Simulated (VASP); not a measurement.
## Pd: elastic constants with PBE

Crystal: Pd.

```
Pd
1.0
     2.78367    0.00000    0.00000
    -1.39183    2.41072    0.00000
     0.00000    0.00000    4.62889
Pd
2
Direct
  0.33333 0.66667 0.25000
  0.66667 0.33333 0.75000
```

This isn't the form of Pd at room conditions, which is fcc.

- Program: VASP 6.6.1
- Task: elastic constants
- Functional: PBE
- Potentials or basis: VASP PAW PBE potentials, release 64 (Pd)
- Cutoff: 600 eV
- k mesh: 8 × 8 × 5
- Occupations: fermi-dirac, width 0.05 eV
- Spin: no spin polarisation
- Dipole correction: no
- Ions in elastic constants: relaxed
- Further INCAR settings: ALGO = Normal; EDIFF = 1e-08; NBANDS = 17; IBRION = 6; POTIM = 0.015; NSW = 1; ISIF = 3

```yaml
Voigt_bulk_modulus: 157 GPa
Highest_phonon_frequency_at_Γ: 206 cm⁻¹
```

Phonon frequencies in cm⁻¹ (negative: imaginary):
```csv
q point,frequencies
"(0.000, 0.000, 0.000)",0 0 0 72 72 206
```

Elastic tensor in Voigt notation (GPa, in the Cartesian axes of the cell as first typed):
```
210 145 116   0   0   0
145 210 116   0   0   0
116 116 239   0   0   0
  0   0   0  32   0   0
  0   0   0   0  32   0
  0   0   0   0   0  32
```

Clamped-ion elastic tensor (GPa):
```
227 128 116   0   0   0
128 227 116   0   0   0
116 116 239   0   0   0
  0   0   0  32   0   0
  0   0   0   0  32   0
  0   0   0   0   0  49
```

It took 10 min on 1 thread of Intel Xeon 8259CL (shared host), peak memory 0.25 GiB.

On the elastic constants: the pressures along x, y and z are −2.1, −2.1 and −0.66 GPa, from OUTCAR's first "in kB" line. VASP's IBRION = 6 tables leave the pressure out of the nine constants of the upper-left block (C11, C12, …, C33). This is a convention, and it matters only for a stressed cell: the moduli and the test of stability need the slopes of stress against strain, which include it. So each of those nine had the mean of the pressures along its two axes added, and the others, such as C44, are unchanged. For a stress that isn't hydrostatic this is approximate, and the constants may still be off by about 1.4 GPa. That makes C11 210 GPa in place of 212, and the Voigt bulk modulus 157 GPa in place of 159.

Caveat: the cell is under stress, which shifts elastic constants.
